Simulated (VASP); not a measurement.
# BaTiO3: single point with r2SCAN

Crystal: BaTiO3.

```xyz
5
Lattice="4.0739 0.0000 0.0000 0.0000 4.0739 0.0000 0.0000 0.0000 3.9399" Properties=species:S:1:pos:R:3 pbc="T T T"
Ba    2.0370    2.0370    1.9700
Ti    0.0000    0.0000    0.0000
O     2.0370    0.0000    0.0000
O     0.0000    2.0370    0.0000
O     0.0000    0.0000    1.9700
```

This cell differs from its parent crystal: biaxial strain in the a-b plane: +2.0 %, then relaxed in part.

* Program: VASP 6.6.1
* Task: single point
* Functional: r2SCAN
* Potentials or basis: VASP PAW PBE potentials, release 64 (Ba_sv, Ti_sv, O)
* Cutoff: 520 eV
* k mesh: 8 × 8 × 8
* Occupations: gaussian, width 0.02 eV
* Spin: no spin polarisation

| Quantity | Value |
| --- | --- |
| Pressure | -2.4 GPa |
| Band gap on the k mesh | 2.02 eV (least direct gap 2.20 eV) |

Stress tensor (GPa, compression positive):
```
-4.53  0.00  0.00
 0.00 -4.53  0.00
 0.00  0.00  1.95
```

Levels at points of the mesh, in eV from the valence-band top:
| k point | band 18 | band 19 | band 20 | band 21 | band 22 | band 23 |
| --- | --- | --- | --- | --- | --- | --- |
| (0.00, 0.00, 0.00) | -0.21 | -0.21 | -0.18 | 2.02 | 2.08 | 2.08 |
| (0.50, 0.00, 0.00) | -1.70 | -0.78 | -0.74 | 2.21 | 3.62 | 3.63 |
| (0.50, 0.50, 0.00) | -1.12 | -1.12 | -0.18 | 3.64 | 3.64 | 4.04 |
| (0.00, 0.00, 0.50) | -1.88 | -0.79 | -0.79 | 2.19 | 3.90 | 3.91 |
| (0.50, 0.00, 0.50) | -0.84 | -0.83 | -0.10 | 3.63 | 3.92 | 4.24 |
| (0.50, 0.50, 0.50) | -0.07 | 0.00 | 0.00 | 4.28 | 4.46 | 4.46 |

Wall time 8.5 min on 1 thread of Intel(R) Xeon(R) Platinum 8259CL CPU @ 2.50GHz (Skylake/Cascade Lake), on a shared host, peak memory 0.27 GiB.

Caveat: the cell differs from its parent crystal (biaxial strain in the a-b plane: +2.0 %, then relaxed in part); the stress differs along the axes, from -5 to 2 GPa; the PAW data sets were made with another functional, which shifts forces and pressure a little; spin-orbit coupling is left out, which moves the levels of the heavy elements. A k mesh can miss the band edges.
